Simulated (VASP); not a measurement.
Mg64O65 (a cell with a defect), 129 atoms in the cell. The cell holds a defect, 129 atoms: a = 12.033 Å, b = 12.033 Å, c = 12.033 Å, α = 60.00°, β = 60.00°, γ = 60.00°. 

```yaml
Program: VASP 6.6.1
Task: single point
Functional: HSE06
Potentials_or_basis: VASP PAW PBE potentials, release 64 (Mg, O)
Cutoff: 520 eV
k_mesh: 1 × 1 × 1
Occupations: fermi-dirac, width 0.01 eV
Spin: no spin polarisation
Dipole_correction: no
Grid_for_exact_exchange_PRECFOCK: Fast
Charge: -2
Further_INCAR_settings: LREAL = Auto; ALGO = Normal; EDIFF = 1e-07; NBANDS = 329; NELECT = 520.0
Share_of_exact_exchange: 0.25
Screening_parameter: 0.2079 1/Å
```

Potentials or basis: VASP PAW PBE potentials, release 64 (Mg, O).

Launch:

```bash
$ cat potpaw_PBE.64/Mg/POTCAR potpaw_PBE.64/O/POTCAR > POTCAR
$ cp INCAR.step1 INCAR
$ mpirun -np 1 vasp_gam > vasp.out
$ cp INCAR.step2 INCAR
$ mpirun -np 1 vasp_gam > vasp.out
```

Hardware: 1 × NVIDIA H100 80GB with 1 thread of AMD EPYC 7R13 Processor (Zen 3), on a shared host.

Q: How long does it take, and how much memory?

A: Wall time 22 min on 1 × NVIDIA H100 80GB with 1 thread of AMD EPYC 7R13 Processor (Zen 3) (shared host), peak memory 1.9 GiB. Counts: k points 1.
